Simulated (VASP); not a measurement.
# ScAl3 (Pm-3m) in VASP: further runs

The runs below take ScAl3 through single point, relaxation of cell and atoms, with PBE+D3(BJ).

Everything below comes from runs of VASP 6.6.1. Logs are shortened: lines on timing, memory, paths and dates and some standing lists are left out, and cuts for length are marked.

### Step 1. The cell of the first run

It takes space group Pm-3m (No. 221, cubic). The conventional cell has a = 4.049 Å, b = 4.049 Å, c = 4.049 Å, α = 90.00°, β = 90.00°, γ = 90.00°. Sc (site symmetry m-3m) has 12 Al at 2.86 Å within 3.8 Å. Within 3.8 Å of Al (site symmetry 4/mmm) lie 4 Sc at 2.86 Å and 8 Al at 2.86 Å.

### Step 2. Single point, PBE+D3(BJ)

INCAR reads:

```
PREC = Accurate ; ENCUT = 520
EDIFF = 1E-7 ; ISMEAR = 0
SIGMA = 0.1 ; LREAL = F
LASPH = T ; NELM = 80
ALGO = Normal ; ISIF = 2
LWAVE = F ; LCHARG = T
GGA = PE ; IVDW = 12
LELF = T ; LVHAR = T
NBANDS = 18
```

KPOINTS reads:

```
regular mesh
0
Gamma
  10 10 10
```

POSCAR reads:

```
ScAl3
1.0
    4.0488087707      0.0000000000      0.0000000000
    0.0000000000      4.0488087707      0.0000000000
    0.0000000000      0.0000000000      4.0488087707
Sc Al
1 3
Direct
    0.0000000000      0.0000000000      0.0000000000
    0.5000000000      0.0000000000      0.5000000000
    0.0000000000      0.5000000000      0.5000000000
    0.5000000000      0.5000000000      0.0000000000
```

Potentials or basis: VASP PAW PBE potentials, release 64 (Sc_sv, Al).

Launch:

```
> cat potpaw_PBE.64/Sc_sv/POTCAR potpaw_PBE.64/Al/POTCAR > POTCAR
> mpirun -np 1 vasp_std > vasp.out
```

OUTCAR:

```text
PREC = Accurate
   ENCUT = 520
   EDIFF = 1E-7
   ISMEAR = 0
   LREAL = F
   LASPH = T
   NELM = 80
   ISIF = 2
   GGA = PE
   IVDW = 12
 IVDW          = 12

 ion  position               nearest neighbor table
   1  0.000  0.000  0.000-   2 2.86   3 2.86   4 2.86   2 2.86   3 2.86   3 2.86   4 2.86   3 2.86
                             2 2.86   4 2.86   2 2.86   4 2.86
   2  0.500  0.000  0.500-   1 2.86   3 2.86   4 2.86   1 2.86   4 2.86   3 2.86   4 2.86   4 2.86
                             1 2.86   3 2.86   1 2.86   3 2.86
   3  0.000  0.500  0.500-   1 2.86   2 2.86   4 2.86   1 2.86   4 2.86   1 2.86   2 2.86   1 2.86
                             2 2.86   4 2.86   4 2.86   2 2.86
   4  0.500  0.500  0.000-   1 2.86   2 2.86   3 2.86   2 2.86   3 2.86   1 2.86   2 2.86   2 2.86
                             1 2.86   3 2.86   3 2.86   1 2.86

  LATTYP: Found a simple cubic cell.
 ALAT       =     4.0488087707

  Lattice vectors:

 A1 = (   4.0488087707,   0.0000000000,   0.0000000000)
 A2 = (   0.0000000000,   4.0488087707,   0.0000000000)
 A3 = (   0.0000000000,   0.0000000000,   4.0488087707)

Analysis of symmetry for initial positions (statically):
=====================================================================
 Subroutine PRICEL returns:
 Original cell was already a primitive cell.

 Routine SETGRP: Setting up the symmetry group for a
 simple cubic supercell.

 Subroutine GETGRP returns: Found 48 space group operations
 (whereof 48 operations were pure point group operations)
 out of a pool of 48 trial point group operations.

The static configuration has the point symmetry O_h .

Analysis of symmetry for dynamics (positions and initial velocities):
=====================================================================
 Subroutine PRICEL returns:
 Original cell was already a primitive cell.

 Routine SETGRP: Setting up the symmetry group for a
 simple cubic supercell.

 Subroutine GETGRP returns: Found 48 space group operations
 (whereof 48 operations were pure point group operations)
 out of a pool of 48 trial point group operations.

The dynamic configuration has the point symmetry O_h .

 Subroutine INISYM returns: Found 48 space group operations
 (whereof 48 operations are pure point group operations),
 and found     1 'primitive' translations

----------------------------------------------------------------------------------------

                                     Primitive cell

  volume of cell :      66.3715

  direct lattice vectors                    reciprocal lattice vectors
     4.048808771  0.000000000  0.000000000     0.246986226  0.000000000  0.000000000
     0.000000000  4.048808771  0.000000000     0.000000000  0.246986226  0.000000000
     0.000000000  0.000000000  4.048808771     0.000000000  0.000000000  0.246986226

  length of vectors
     4.048808771  4.048808771  4.048808771     0.246986226  0.246986226  0.246986226

  position of ions in fractional coordinates (direct lattice)
     0.000000000  0.000000000  0.000000000
     0.500000000  0.000000000  0.500000000
     0.000000000  0.500000000  0.500000000
     0.500000000  0.500000000  0.000000000

  ion indices of the primitive-cell ions
   primitive index   ion index
                 1           1
                 2           2
                 3           3
                 4           4

----------------------------------------------------------------------------------------

 KPOINTS: regular mesh

Automatic generation of k-mesh.
 Grid dimensions read from file:
 generate k-points for:   10   10   10

 Generating k-lattice:

  Cartesian coordinates                     Fractional coordinates (reciprocal lattice)
     0.024698623  0.000000000  0.000000000     0.100000000  0.000000000  0.000000000
     0.000000000  0.024698623  0.000000000     0.000000000  0.100000000  0.000000000
     0.000000000  0.000000000  0.024698623     0.000000000  0.000000000  0.100000000

  Length of vectors
     0.024698623  0.024698623  0.024698623

  Shift w.r.t. Gamma in fractional coordinates (k-lattice)
     0.000000000  0.000000000  0.000000000

 Subroutine IBZKPT returns following result:
 ===========================================

 Found     56 irreducible k-points:

 Following reciprocal coordinates:
            Coordinates               Weight
  0.000000  0.000000  0.000000      1.000000
  0.100000  0.000000  0.000000      6.000000
  0.200000  0.000000  0.000000      6.000000
  0.300000  0.000000  0.000000      6.000000
  0.400000  0.000000  0.000000      6.000000
  0.500000  0.000000  0.000000      3.000000
[... 16 lines left out ...]
  0.200000  0.100000  0.100000     24.000000
  0.300000  0.100000  0.100000     24.000000
 [... further k-points ...]
   k-points           NKPTS =     56   k-points in BZ     NKDIM =     56   number of bands    NBANDS=     18
   number of dos      NEDOS =    301   number of ions     NIONS =      4
   total plane-waves  NPLWV =  27000
   dimension x,y,z NGX =    30 NGY =   30 NGZ =   30
   dimension x,y,z NGXF=    60 NGYF=   60 NGZF=   60
   ions per type =               1   3
   NGX,Y,Z   is equivalent  to a cutoff of  12.32, 12.32, 12.32 a.u.
   NGXF,Y,Z  is equivalent  to a cutoff of  24.64, 24.64, 24.64 a.u.
 SYSTEM =  unknown system
   PREC   = accura    normal or accurate (medium, high low for compatibility)
   ISTART =      0    job   : 0-new  1-cont  2-samecut
   ICHARG =      2    charge: 1-file 2-atom 10-const
   ISPIN  =      1    spin polarized calculation?
   LNONCOLLINEAR =      F non collinear calculations
   LSORBIT =      F    spin-orbit coupling
   LASPH  =      T    aspherical Exc in radial PAW
   ENCUT  =  520.0 eV  38.22 Ry    6.18 a.u.   7.53  7.53  7.53*2*pi/ulx,y,z
   NELM   =     80;   NELMIN=  2; NELMDL= -5     # of ELM steps
   EDIFF  = 0.1E-06   stopping-criterion for ELM
   LREAL  =      F    real-space projection
   EDIFFG = 0.1E-05   stopping-criterion for IOM
   NSW    =      0    number of steps for IOM
   IBRION =     -1    ionic relax: 0-MD 1-quasi-New 2-CG
   NFREE  =      0    steps in history (QN), initial steepest desc. (CG)
   ISIF   =      2    stress and relaxation
   ISYM   =      2    0-nonsym 1-usesym 2-fastsym
   POTIM  = 0.5000    time-step for ionic-motion
   TEBEG  =    0.0;   TEEND  =   0.0 temperature during run
   PSTRESS=    0.0 pullay stress
   NELECT =      20.0000    total number of electrons
   NUPDOWN=      -1.0000    fix difference up-down
   EMIN   =  10.00;   EMAX   =-10.00  energy-range for DOS
   EFERMI =   0.00;   METHOD = LEGACY
   ISMEAR =     0;   SIGMA  =   0.10  broadening in eV -4-tet -1-fermi 0-gaus
   EFERMI_NEDOS =   21; number of points for ismear=-14 and -15
   IALGO  =     38    algorithm
   IMIX   =      4    mixing-type and parameters
     AMIX     =   0.40;   BMIX     =  1.00
     AMIX_MAG =   1.60;   BMIX_MAG =  1.00
  volume/ion in A,a.u.               =      16.59       111.97
  Fermi-wavevector in a.u.,A,eV,Ry     =   1.097550  2.074068 16.389789  1.204616
  Thomas-Fermi vector in A             =   2.233912
   LORBIT       =      0    0 simple, 1 ext, 2 COOP (PROOUT), +10 PAW based schemes
   GGA     = PE    functional components
   LHFCALC =     F    Hartree Fock is set to
   AEXX    =    0.0000 exact exchange contribution
   IVDW    =    12    specifies the selected vdW correction
   LEPSILON=     F    determine dielectric tensor
   LRPA    =     F    only Hartree local field effects (RPA)
 non-spin polarized calculation
 Gauss-broadening in eV      SIGMA  =   0.10
  energy-cutoff  :      520.00
  volume of cell :       66.37
 maximum number of plane-waves:      1808
   NGX = 15   NGY = 15   NGZ = 15

 number of electron      20.0000001 magnetization

 Free energy of the ion-electron system (eV)
  ---------------------------------------------------
  ext. energy  EPLUGINS =         0.00000000
  ---------------------------------------------------
  free energy    TOTEN  =       -19.26636829 eV

  energy without entropy =      -19.26112721  energy(sigma->0) =      -19.26374775

 E-fermi :   7.5538     XC(G=0): -10.5285

 val. band max:        7.5207095488   @ k =   0.5000   0.1000   0.1000
 cond. band min:       7.5562146190   @ k =   0.3000   0.0000   0.0000
 fundamental gap:      0.0355050702
 Fermi energy:         7.5538224135

 k-point     1 :       0.0000    0.0000    0.0000
  band No.  band energies     occupation
      1     -41.3353      2.00000
      2     -20.0499      2.00000
      3     -20.0499      2.00000
      4     -20.0499      2.00000
      5      -2.6476      2.00000
      6       4.8807      2.00000
[... 10 lines left out ...]
     17      12.9741      0.00000
     18      12.9741      0.00000

 k-point     2 :       0.1000    0.0000    0.0000
  band No.  band energies     occupation
      1     -41.3351      2.00000
      2     -20.0534      2.00000
      3     -20.0496      2.00000
      4     -20.0496      2.00000
      5      -2.5532      2.00000
      6       4.0998      2.00000
[... 10 lines left out ...]
     17      13.0511      0.00000
     18      13.0511      0.00000

 k-point     3 :       0.2000    0.0000    0.0000
  band No.  band energies     occupation
      1     -41.3347      2.00000
      2     -20.0627      2.00000
      3     -20.0489      2.00000
      4     -20.0489      2.00000
      5      -2.2730      2.00000
      6       2.9302      2.00000
[... 10 lines left out ...]
     17      12.9131      0.00000
     18      13.0878      0.00000

 k-point     4 :       0.3000    0.0000    0.0000
  band No.  band energies     occupation
      1     -41.3343      2.00000
      2     -20.0742      2.00000
      3     -20.0480      2.00000
      4     -20.0480      2.00000
      5      -1.8175      2.00000
      6       1.7746      2.00000
[... 10 lines left out ...]
     17      12.3514      0.00000
     18      13.5847      0.00000

 k-point     5 :       0.4000    0.0000    0.0000
  band No.  band energies     occupation
      1     -41.3339      2.00000
      2     -20.0834      2.00000
      3     -20.0472      2.00000
      4     -20.0472      2.00000
      5      -1.2172      2.00000
      6       0.7381      2.00000
[... 10 lines left out ...]
     17      11.8668      0.00000
     18      13.0889      0.00000

 k-point     6 :       0.5000    0.0000    0.0000
  band No.  band energies     occupation
      1     -41.3337      2.00000
      2     -20.0870      2.00000
      3     -20.0470      2.00000
      4     -20.0470      2.00000
      5      -0.7350      2.00000
      6       0.1084      2.00000
[... 10 lines left out ...]
     17      11.6846      0.00000
     18      12.9752      0.00000

 k-point     7 :       0.1000    0.1000    0.0000
  band No.  band energies     occupation
      1     -41.3350      2.00000
      2     -20.0534      2.00000
      3     -20.0529      2.00000
      4     -20.0493      2.00000
      5      -2.4594      2.00000
      6       4.0250      2.00000
[... 10 lines left out ...]
     17      13.1572      0.00000
     18      13.4771      0.00000

 k-point     8 :       0.2000    0.1000    0.0000
  band No.  band energies     occupation
      1     -41.3346      2.00000
      2     -20.0624      2.00000
      3     -20.0523      2.00000
      4     -20.0486      2.00000
      5      -2.1810      2.00000
      6       2.9980      2.00000
[... 10 lines left out ...]
     17      12.9313      0.00000
     18      13.1870      0.00000
[... 229 lines left out ...]
     17      12.0401      0.00000
     18      13.5633      0.00000

 k-point    20 :       0.5000    0.4000    0.0000
  band No.  band energies     occupation
      1     -41.3324      2.00000
      2     -20.0822      2.00000
      3     -20.0784      2.00000
      4     -20.0444      2.00000
      5       0.3669      2.00000
      6       1.4844      2.00000
[... 10 lines left out ...]
     17      12.3891      0.00000
     18      13.2966      0.00000

 k-point    21 :       0.5000    0.5000    0.0000
  band No.  band energies     occupation
      1     -41.3323      2.00000
      2     -20.0817      2.00000
      3     -20.0817      2.00000
      4     -20.0441      2.00000
      5       0.6696      2.00000
      6       1.8543      2.00000
[... 10 lines left out ...]
     17      13.0312      0.00000
     18      13.0882      0.00000

 k-point    22 :       0.1000    0.1000    0.1000
  band No.  band energies     occupation
      1     -41.3348      2.00000
      2     -20.0533      2.00000
      3     -20.0526      2.00000
      4     -20.0526      2.00000
      5      -2.3661      2.00000
      6       4.0874      2.00000
[... 10 lines left out ...]
     17      13.2061      0.00000
     18      13.2692      0.00000

 k-point    23 :       0.2000    0.1000    0.1000
  band No.  band energies     occupation
      1     -41.3345      2.00000
      2     -20.0621      2.00000
      3     -20.0522      2.00000
      4     -20.0518      2.00000
      5      -2.0895      2.00000
      6       3.0643      2.00000
[... 10 lines left out ...]
     17      12.6905      0.00000
     18      13.0776      0.00000

 k-point    24 :       0.3000    0.1000    0.1000
  band No.  band energies     occupation
      1     -41.3340      2.00000
      2     -20.0734      2.00000
      3     -20.0513      2.00000
      4     -20.0509      2.00000
      5      -1.6403      2.00000
      6       1.9307      2.00000
[... 10 lines left out ...]
     17      12.4904      0.00000
     18      13.3001      0.00000

 [... further k-points ...]

------------------------ aborting loop because EDIFF is reached ----------------------------------------

 Edisp (eV)   -1.56215

 E8    (eV) :    -0.7179

  FORCE on cell =-STRESS in cart. coord.  units (eV):
  Direction    XX          YY          ZZ          XY          YZ          ZX
  --------------------------------------------------------------------------------------
  -------------------------------------------------------------------------------------
  Total       0.00839     0.00839     0.00839     0.00000    -0.00000    -0.00000
  in kB       0.20260     0.20260     0.20260     0.00000    -0.00000    -0.00000
  external pressure =        0.20 kB  Pullay stress =        0.00 kB

 VOLUME and BASIS-vectors are now :
 -----------------------------------------------------------------------------
  energy-cutoff  :      520.00
  volume of cell :       66.37
      direct lattice vectors                 reciprocal lattice vectors
     4.048808771  0.000000000  0.000000000     0.246986226  0.000000000  0.000000000
     0.000000000  4.048808771  0.000000000     0.000000000  0.246986226  0.000000000
     0.000000000  0.000000000  4.048808771     0.000000000  0.000000000  0.246986226

 POSITION                                       TOTAL-FORCE (eV/Angst)
 -----------------------------------------------------------------------------------
      0.00000      0.00000      0.00000         0.000000      0.000000      0.000000
      2.02440      0.00000      2.02440         0.000000      0.000000      0.000000
      0.00000      2.02440      2.02440         0.000000      0.000000      0.000000
      2.02440      2.02440      0.00000         0.000000      0.000000      0.000000
 -----------------------------------------------------------------------------------
    total drift:                                0.000000     -0.000000      0.000000

  FREE ENERGIE OF THE ION-ELECTRON SYSTEM (eV)
  ---------------------------------------------------
  free  energy   TOTEN  =       -20.8285221798 eV

  energy  without entropy=      -20.8232811001  energy(sigma->0) =      -20.82590164
```

It took 54 s on 1 thread of Intel Xeon 6975P-C, shared host; peak memory 0.22 GiB.

What came out:

```
Free energy                : -20.8285 eV
Pressure                   : 0.0 GPa
Band gap on the k mesh     : zero (bands 10 and 11 overlap by 4.02 eV)
Dispersion energy per atom : -0.391 eV
```

[end of part 1 of 2]

The gap in the log of VASP goes by the Fermi energy; the results here count the filled bands.